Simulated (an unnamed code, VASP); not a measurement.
Mo in VASP and in the unnamed code

INCAR

```
SYSTEM = Mo
ALGO = Fast
EDIFF = 1E-6
ENCUT = 520
GGA = CA
ISIF = 2
ISMEAR = 0
LASPH = .True.
LCHARG = .False.
LREAL = .False.
LWAVE = .False.
NBANDS = 13
NELM = 60
PREC = Accurate
SIGMA = 0.15
```

File KPOINTS:

```
k-points
0
Gamma
  20 20 20
  0 0 0
```

POSCAR

```
Mo
1.0
    0.0000000000      1.9847750000      1.9545500000
    1.9847750000      0.0000000000      1.9545500000
    1.9847750000      1.9847750000      0.0000000000
Mo
1
Direct
    0.0000000000      0.0000000000      0.0000000000
```

Input for the unnamed code:

```yaml
crystal:
  lattice:
    - [0.0, 1.984775, 1.95455]
    - [1.984775, 0.0, 1.95455]
    - [1.984775, 1.984775, 0.0]
  atoms:
    - { symbol: Mo, position: [0.0, 0.0, 0.0] }
basis:
  ecutwfc: 420
kpoints:
  mp_grid: { grid: [20, 20, 20] }
hamiltonian:
  xc: lda
scf:
  occupations: { method: gaussian, width: 0.15 }
output:
  forces: true
  stress: true
  eigenvalues: true
```

Change from the starting cell: strain -0.015 along x and y, -0.030 along z, atoms carried along.

Alike in both runs: task single point; functional LDA; k mesh 20 × 20 × 20; occupations gaussian, width 0.15 eV; no spin polarisation.

```csv
,VASP,unnamed code
version,VASP 6.6.1,unnamed code
potentials or method,"VASP PAW LDA potentials, release 64 (Mo_sv)","scalar-relativistic, plane waves, PAW"
plane-wave cutoff (eV),520,420
valence electrons in the cell,14,14
```

```csv
,VASP,unnamed code,unnamed code less VASP
gap on the k mesh at the Fermi level (eV),none,none,-
pressure (GPa),-1.5,-2.6,-1.05
"traceless stress, the component that is largest in VASP (GPa)",-2.16,-2.18,-0.026
```

LDA's correlation is that of Perdew and Zunger in VASP and of Perdew and Wang (1992) in the unnamed code. A gap of «none» marks a metal or a gap that the smearing closes.
